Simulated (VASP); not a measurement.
Wanted: the native input for a VASP 6.6.1 run.

```yaml
Task: single point
Functional: PBEsol
Potentials_or_basis: VASP PAW PBE potentials, release 64 (Cd, As, Ge_d)
Cutoff: 520 eV
k_mesh: 6 × 6 × 6
Occupations: fermi-dirac, width 0.05 eV
Spin: no spin polarisation
Dipole_correction: no
Further_INCAR_settings: ALGO = Normal; EDIFF = 1e-06; NBANDS = 46
```

The structure of CdGeAs2 lies in POSCAR:

```
CdGeAs2
1.0
   -2.9724767660      2.9724767660      5.6519392509
    2.9724767660     -2.9724767660      5.6519392509
    2.9724767660      2.9724767660     -5.6519392509
Cd As Ge
2 4 2
Direct
    0.5000000000      0.5000000000      0.0000000000
    0.2500000000      0.7500000000      0.5000000000
    0.0996315422      0.1250000000      0.4746315422
    0.3750000000      0.9003684578      0.0253684578
    0.6503684578      0.6250000000      0.5253684578
    0.8750000000      0.3496315422      0.9746315422
    0.7500000000      0.2500000000      0.5000000000
    0.0000000000      0.0000000000      0.0000000000
```

The input as run:

INCAR

```
PREC = Accurate ; ENCUT = 520
EDIFF = 1E-6 ; ISMEAR = -1
SIGMA = 0.05 ; LREAL = False
LASPH = True ; NELM = 60
ALGO = Normal ; ISIF = 2
LWAVE = False ; LCHARG = True
GGA = PS ; LELF = True
LVHAR = True ; NBANDS = 46
```

KPOINTS

```
Automatic mesh
0
Gamma
  6 6 6
```

Potentials or basis: VASP PAW PBE potentials, release 64 (Cd, As, Ge_d).

The run is started by

```console
$ cat potpaw_PBE.64/Cd/POTCAR potpaw_PBE.64/As/POTCAR potpaw_PBE.64/Ge_d/POTCAR > POTCAR
$ mpirun -np 1 vasp_std > vasp.out
```

Results of the run:

```json
{"Pressure": "0.2 GPa", "Largest force": "0.006 eV/Å", "Band gap on the k mesh": "0.20 eV (least direct gap 0.22 eV)"}
```

Caveat: semilocal functionals underestimate gaps, and a narrow one can read as zero; the PAW data sets were made with another functional, which shifts forces and pressure a little.

It took 6.1 min on 1 thread of AMD EPYC 7R13 Processor (Zen 3) (shared host), peak memory 0.52 GiB.
